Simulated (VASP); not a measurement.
# CdAu (P-6m2) in VASP: notebook

Runs on CdAu. Level: LDA. Tasks: single point.

Program: VASP 6.6.1. These are calculated values, not measurements. Logs are shortened: lines on timing, memory, paths and dates and some standing lists are left out, and cuts for length are marked.

**1. The cell of the first run**

Symmetry: P-6m2, No. 187, hexagonal system. Conventional cell: a = 3.090 Å, b = 3.090 Å, c = 4.601 Å, α = 90.00°, β = 90.00°, γ = 120.00°. Cd (site symmetry -6m2) has 6 Au at 2.91 Å and 6 Cd at 3.09 Å within 3.8 Å. Within 3.8 Å of Au (site symmetry -6m2) lie 6 Cd at 2.91 Å and 6 Au at 3.09 Å.

**2. Single point, LDA**

Input file INCAR:

```
PREC     = Accurate       # precision mode
ENCUT    = 500            # plane-wave cutoff, eV
EDIFF    = 1E-6           # SCF threshold, eV
ISMEAR   = 0              # smearing method
SIGMA    = 0.15           # smearing width, eV
LREAL    = F              # projectors in reciprocal space
LASPH    = T              # aspherical terms in the spheres
NELM     = 120            # most SCF steps
ALGO     = Normal         # electronic algorithm
ISIF     = 2              # what is computed and relaxed
LWAVE    = F              # write WAVECAR
LCHARG   = F              # write CHGCAR
NBANDS   = 18             # bands
GGA_COMPAT= F
```

Input file KPOINTS:

```
regular mesh
0
Gamma
  18 18 10
```

Input file POSCAR:

```
CdAu
1.0
    3.0903320757      0.0000000000      0.0000000000
   -1.5451660378      2.6763060837      0.0000000000
    0.0000000000      0.0000000000      4.6012820500
Cd Au
1 1
Direct
    0.0000000000      0.0000000000      0.0000000000
    0.3333333333      0.6666666667      0.5000000000
```

Potentials or basis: VASP PAW LDA potentials, release 64 (Cd, Au).

Run with:

```bash
> cat potpaw_LDA.64/Cd/POTCAR potpaw_LDA.64/Au/POTCAR > POTCAR
> mpirun -np 1 vasp_std > vasp.out
```

OUTCAR:

```text
PREC = Accurate
   ENCUT = 500
   EDIFF = 1E-6
   ISMEAR = 0
   LREAL = F
   LASPH = T
   NELM = 120
   ISIF = 2

 ion  position               nearest neighbor table
   1  0.000  0.000  0.000-   2 2.91   2 2.91   2 2.91   2 2.91   2 2.91   2 2.91
   2  0.333  0.667  0.500-   1 2.91   1 2.91   1 2.91   1 2.91   1 2.91   1 2.91

  LATTYP: Found a hexagonal cell.
 ALAT       =     3.0903320757
 C/A-ratio  =     1.4889280302

  Lattice vectors:

 A1 = (   3.0903320757,   0.0000000000,   0.0000000000)
 A2 = (  -1.5451660378,   2.6763060837,   0.0000000000)
 A3 = (   0.0000000000,   0.0000000000,   4.6012820500)

Analysis of symmetry for initial positions (statically):
=====================================================================
 Subroutine PRICEL returns:
 Original cell was already a primitive cell.

 Routine SETGRP: Setting up the symmetry group for a
 hexagonal supercell.

 Subroutine GETGRP returns: Found 12 space group operations
 (whereof 12 operations were pure point group operations)
 out of a pool of 24 trial point group operations.

The static configuration has the point symmetry D_3h.

Analysis of symmetry for dynamics (positions and initial velocities):
=====================================================================
 Subroutine PRICEL returns:
 Original cell was already a primitive cell.

 Routine SETGRP: Setting up the symmetry group for a
 hexagonal supercell.

 Subroutine GETGRP returns: Found 12 space group operations
 (whereof 12 operations were pure point group operations)
 out of a pool of 24 trial point group operations.

The dynamic configuration has the point symmetry D_3h.

 Subroutine INISYM returns: Found 12 space group operations
 (whereof 12 operations are pure point group operations),
 and found     1 'primitive' translations

----------------------------------------------------------------------------------------

                                     Primitive cell

  volume of cell :      38.0557

  direct lattice vectors                    reciprocal lattice vectors
     3.090332076  0.000000000  0.000000000     0.323589820  0.186824670  0.000000000
    -1.545166038  2.676306084  0.000000000     0.000000000  0.373649339  0.000000000
     0.000000000  0.000000000  4.601282050     0.000000000  0.000000000  0.217330733

  length of vectors
     3.090332076  3.090332076  4.601282050     0.373649339  0.373649339  0.217330733

  position of ions in fractional coordinates (direct lattice)
     0.000000000  0.000000000  0.000000000
     0.333333333  0.666666667  0.500000000

  ion indices of the primitive-cell ions
   primitive index   ion index
                 1           1
                 2           2

----------------------------------------------------------------------------------------

 KPOINTS: regular mesh

Automatic generation of k-mesh.
 Grid dimensions read from file:
 generate k-points for:   18   18   10

 Generating k-lattice:

  Cartesian coordinates                     Fractional coordinates (reciprocal lattice)
     0.017977212  0.010379148  0.000000000     0.055555556  0.000000000  0.000000000
     0.000000000  0.020758297  0.000000000     0.000000000  0.055555556  0.000000000
     0.000000000  0.000000000  0.021733073     0.000000000  0.000000000  0.100000000

  Length of vectors
     0.020758297  0.020758297  0.021733073

  Shift w.r.t. Gamma in fractional coordinates (k-lattice)
     0.000000000  0.000000000  0.000000000

 Subroutine IBZKPT returns following result:
 ===========================================

 Found    222 irreducible k-points:

 Following reciprocal coordinates:
            Coordinates               Weight
  0.000000  0.000000  0.000000      1.000000
  0.055556 -0.000000  0.000000      6.000000
  0.111111 -0.000000  0.000000      6.000000
  0.166667  0.000000  0.000000      6.000000
  0.222222  0.000000  0.000000      6.000000
  0.277778  0.000000  0.000000      6.000000
[... 16 lines left out ...]
  0.333333  0.111111  0.000000     12.000000
  0.388889  0.111111  0.000000     12.000000
 [... further k-points ...]
   k-points           NKPTS =    222   k-points in BZ     NKDIM =    222   number of bands    NBANDS=     18
   number of dos      NEDOS =    301   number of ions     NIONS =      2
   total plane-waves  NPLWV =  20736
   dimension x,y,z NGX =    24 NGY =   24 NGZ =   36
   dimension x,y,z NGXF=    48 NGYF=   48 NGZF=   72
   ions per type =               1   1
   NGX,Y,Z   is equivalent  to a cutoff of  12.91, 12.91, 13.01 a.u.
   NGXF,Y,Z  is equivalent  to a cutoff of  25.82, 25.82, 26.01 a.u.
 SYSTEM =  unknown system
   PREC   = accura    normal or accurate (medium, high low for compatibility)
   ISTART =      0    job   : 0-new  1-cont  2-samecut
   ICHARG =      2    charge: 1-file 2-atom 10-const
   ISPIN  =      1    spin polarized calculation?
   LNONCOLLINEAR =      F non collinear calculations
   LSORBIT =      F    spin-orbit coupling
   LASPH  =      T    aspherical Exc in radial PAW
   ENCUT  =  500.0 eV  36.75 Ry    6.06 a.u.   5.63  5.63  8.39*2*pi/ulx,y,z
   NELM   =    120;   NELMIN=  2; NELMDL= -5     # of ELM steps
   EDIFF  = 0.1E-05   stopping-criterion for ELM
   LREAL  =      F    real-space projection
   EDIFFG = 0.1E-04   stopping-criterion for IOM
   NSW    =      0    number of steps for IOM
   IBRION =     -1    ionic relax: 0-MD 1-quasi-New 2-CG
   NFREE  =      0    steps in history (QN), initial steepest desc. (CG)
   ISIF   =      2    stress and relaxation
   ISYM   =      2    0-nonsym 1-usesym 2-fastsym
   POTIM  = 0.5000    time-step for ionic-motion
   TEBEG  =    0.0;   TEEND  =   0.0 temperature during run
   PSTRESS=    0.0 pullay stress
   NELECT =      23.0000    total number of electrons
   NUPDOWN=      -1.0000    fix difference up-down
   EMIN   =  10.00;   EMAX   =-10.00  energy-range for DOS
   EFERMI =   0.00;   METHOD = LEGACY
   ISMEAR =     0;   SIGMA  =   0.15  broadening in eV -4-tet -1-fermi 0-gaus
   EFERMI_NEDOS =   21; number of points for ismear=-14 and -15
   IALGO  =     38    algorithm
   IMIX   =      4    mixing-type and parameters
     AMIX     =   0.40;   BMIX     =  1.00
     AMIX_MAG =   1.60;   BMIX_MAG =  1.00
  volume/ion in A,a.u.               =      19.03       128.41
  Fermi-wavevector in a.u.,A,eV,Ry     =   1.384132  2.615630 26.066333  1.915821
  Thomas-Fermi vector in A             =   2.508665
   LORBIT       =      0    0 simple, 1 ext, 2 COOP (PROOUT), +10 PAW based schemes
   GGA     = CA    functional components
   LHFCALC =     F    Hartree Fock is set to
   AEXX    =    0.0000 exact exchange contribution
   IVDW    =     0    specifies the selected vdW correction
   LEPSILON=     F    determine dielectric tensor
   LRPA    =     F    only Hartree local field effects (RPA)
 non-spin polarized calculation
 Gauss-broadening in eV      SIGMA  =   0.15
  energy-cutoff  :      500.00
  volume of cell :       38.06
 maximum number of plane-waves:      1000
 NGX is ok and might be reduce to    24

 number of electron      23.0000000 magnetization

 Free energy of the ion-electron system (eV)
  ---------------------------------------------------
  ext. energy  EPLUGINS =         0.00000000
  ---------------------------------------------------
  free energy    TOTEN  =        -6.14991281 eV

  energy without entropy =       -6.14140227  energy(sigma->0) =       -6.14565754

 E-fermi :   5.5792     XC(G=0): -12.2030

 val. band max:        5.5730211015   @ k =   0.3889   0.2222   0.2000
 cond. band min:       5.5914704789   @ k =   0.4444   0.1111   0.4000
 fundamental gap:      0.0184493774
 Fermi energy:         5.5791561539

 k-point     1 :       0.0000    0.0000    0.0000
  band No.  band energies     occupation
      1      -3.7958      2.00000
      2      -3.7633      2.00000
      3      -3.3344      2.00000
      4      -3.3344      2.00000
      5      -2.8676      2.00000
      6      -2.8676      2.00000
[... 10 lines left out ...]
     17      21.3823      0.00000
     18      21.9655      0.00000

 k-point     2 :       0.0556   -0.0000    0.0000
  band No.  band energies     occupation
      1      -3.7743      2.00000
      2      -3.6902      2.00000
      3      -3.3434      2.00000
      4      -3.3107      2.00000
      5      -2.8908      2.00000
      6      -2.8746      2.00000
[... 10 lines left out ...]
     17      21.5250      0.00000
     18      22.5356      0.00000

 k-point     3 :       0.1111   -0.0000    0.0000
  band No.  band energies     occupation
      1      -3.7174      2.00000
      2      -3.5223      2.00000
      3      -3.3148      2.00000
      4      -3.2419      2.00000
      5      -2.9573      2.00000
      6      -2.8947      2.00000
[... 10 lines left out ...]
     17      21.8869      0.00000
     18      22.3711      0.00000

 k-point     4 :       0.1667    0.0000    0.0000
  band No.  band energies     occupation
      1      -3.6583      2.00000
      2      -3.4871      2.00000
      3      -3.1347      2.00000
      4      -3.0581      2.00000
      5      -2.9988      2.00000
      6      -2.9255      2.00000
[... 375 lines left out ...]
      4      -3.0807      2.00000
      5      -2.8192      2.00000
      6      -0.8723      2.00000
[... 10 lines left out ...]
     17      17.3996      0.00000
     18      19.5492      0.00000

 k-point    23 :       0.3333    0.1111    0.0000
  band No.  band energies     occupation
      1      -3.8121      2.00000
      2      -3.5097      2.00000
      3      -3.1797      2.00000
      4      -3.1141      2.00000
      5      -2.7159      2.00000
      6      -0.2828      2.00000
[... 10 lines left out ...]
     17      16.2771      0.00000
     18      19.1084      0.00000

 k-point    24 :       0.3889    0.1111    0.0000
  band No.  band energies     occupation
      1      -3.8570      2.00000
      2      -3.5634      2.00000
      3      -3.1355      2.00000
      4      -3.1281      2.00000
      5      -2.6473      2.00000
      6       0.0086      2.00000
[... 10 lines left out ...]
     17      15.3409      0.00000
     18      18.8462      0.00000

 [... further k-points ...]

------------------------ aborting loop because EDIFF is reached ----------------------------------------

  FORCE on cell =-STRESS in cart. coord.  units (eV):
  Direction    XX          YY          ZZ          XY          YZ          ZX
  --------------------------------------------------------------------------------------
  -------------------------------------------------------------------------------------
  Total       -1.5411196     -1.5411196     -1.8050598     -0.0000000      0.0000000      0.0000000
  in kB      -64.8824339    -64.8824339    -75.9945386     -0.0000000      0.0000000      0.0000000
  external PRESSURE =     -68.5864688 kB  Pullay stress =       0.0000000 kB

 VOLUME and BASIS-vectors are now :
 -----------------------------------------------------------------------------
  energy-cutoff  :      500.00
  volume of cell :       38.06
      direct lattice vectors                 reciprocal lattice vectors
     3.090332076  0.000000000  0.000000000     0.323589820  0.186824670  0.000000000
    -1.545166038  2.676306084  0.000000000     0.000000000  0.373649339  0.000000000
     0.000000000  0.000000000  4.601282050     0.000000000  0.000000000  0.217330733

 POSITION                                       TOTAL-FORCE (eV/Angst)
 -----------------------------------------------------------------------------------
      0.00000      0.00000      0.00000         0.000000      0.000000      0.000000
     -0.00000      1.78420      2.30064        -0.000000      0.000000      0.000000
 -----------------------------------------------------------------------------------
    total drift:                                0.000000     -0.000000     -0.000000

  FREE ENERGIE OF THE ION-ELECTRON SYSTEM (eV)
  ---------------------------------------------------
  free  energy   TOTEN  =        -6.1499128120 eV

  energy  without entropy=       -6.1414022706  energy(sigma->0) =       -6.14565754
```

Run time: 2.4 min. Hardware: 1 thread of Intel Xeon 8481C, shared host; peak memory 0.26 GiB.

What came out:

| Quantity | Value |
| --- | --- |
| Free energy | -6.1499 eV |
| Pressure | -6.9 GPa |
| Band gap on the k mesh | zero (an odd number of electrons rules out a gap without spin polarisation) |

Caveat: the cell stands under tension; spin-orbit coupling is left out, which moves the levels of the heavy elements.

**3. Single point, LDA**

Input file INCAR:

```
SYSTEM = CdAu
PREC = Accurate
ENCUT = 630
EDIFF = 1E-6
ISMEAR = 0
SIGMA = 0.15
LREAL = .FALSE.
LASPH = .TRUE.
NELM = 120
ALGO = Normal
ISIF = 2
LWAVE = .FALSE.
LCHARG = .FALSE.
NBANDS = 26
GGA_COMPAT = .FALSE.
```

Input file KPOINTS:

```
regular mesh
0
G
  21 21 12
  0 0 0
```

POSCAR is that of step 2.

Potentials or basis: VASP PAW LDA potentials, release 64 (Cd_sv_GW, Au_sv_GW).

Run with:

```bash
> cat potpaw_LDA.64/Cd_sv_GW/POTCAR potpaw_LDA.64/Au_sv_GW/POTCAR > POTCAR
> mpirun -np 1 vasp_std > vasp.out
```

Wall time 4.3 min (1 thread of AMD EPYC 9R45 (Zen 5), shared host); peak memory 0.57 GiB.

It converged, with:

* Free energy: -5.5247 eV
* Pressure: -7.4 GPa
* Band gap on the k mesh: zero (an odd number of electrons rules out a gap without spin polarisation)

Stress tensor (GPa, compression positive):
```
-7.01  0.00  0.00
 0.00 -7.01  0.00
 0.00  0.00 -8.23
```

Levels at points of the mesh, in eV from the Fermi level:
| k point | band 18 | band 19 | band 20 | band 21 | band 22 | band 23 |
| --- | --- | --- | --- | --- | --- | --- |
| (0.00, 0.00, 0.00) | -3.33 | -3.33 | -1.05 | 2.03 | 13.17 | 13.63 |
| (0.00, 0.00, 0.50) | -4.16 | -3.36 | -3.36 | 10.22 | 11.13 | 13.36 |

Caveat: the cell stands under tension; spin-orbit coupling is left out, which moves the levels of the heavy elements.
